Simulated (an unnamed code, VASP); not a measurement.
Na4IN in VASP and in the unnamed code

```
Na I N
1.0
     5.86203    0.00000    0.25752
     0.00000    4.05832    0.00000
     0.26109    0.00000    8.24899
Na I N
4 1 1
Direct
  0.19262 0.00000 0.23257
  0.19226 0.50000 0.88524
  0.80774 0.50000 0.11476
  0.80738 0.00000 0.76743
  0.00000 0.50000 0.50000
  0.00000 0.00000 0.00000
```

Change from the starting cell: species swapped into the SrCaI4 type (P2/m, No. 10).

Alike in both runs: functional PBE; k mesh 2 × 3 × 2; occupations gaussian, width 0.15 eV; no spin polarisation.

The unnamed code relaxed the structure, and its values are those at the end. VASP's run is a single point on that final structure, the one shown.

|  | VASP | unnamed code |
| --- | --- | --- |
| version | VASP 6.6.1 | unnamed code |
| potentials or method | VASP PAW PBE potentials, release 64 (Na_pv, I, N) | scalar-relativistic, plane waves, PAW |
| plane-wave cutoff (eV) | 520 | 420 |
| valence electrons in the cell | 40 | 58 |

The unnamed code gave:

- gap on the k mesh at the Fermi level (eV): none
- pressure (GPa): 0.0
- rms of the force components (eV/Å): 0.005

**Question.** What did VASP give for the same quantities?

**Answer.** gap on the k mesh at the Fermi level (eV): none; pressure (GPa): 0.1; rms of the force components (eV/Å): 0.010.

A gap of «none» marks a metal or a gap that the smearing closes. VASP's potentials hold 40 valence electrons a cell and the unnamed code's 58, so a difference there can come from the potentials and not from the codes.

The k mesh is coarse, so the values compare programs but aren't converged. Spin-orbit coupling is off throughout.

Run times:

- unnamed code: 21 s of wall time on 1 thread of an AMD EPYC 9R45 (Zen 5), started by `dft run input.yaml --threads 1 --pin off --max-ram 2560MiB --backend cpu --events-out ev --progress --plain --runs-dir out`.

Each time is that of a single run on a host shared with other jobs, which can slow it. The unnamed code's time covers its whole relaxation, of 13 steps. The unnamed code was a development build. These times show the scale of the cost.
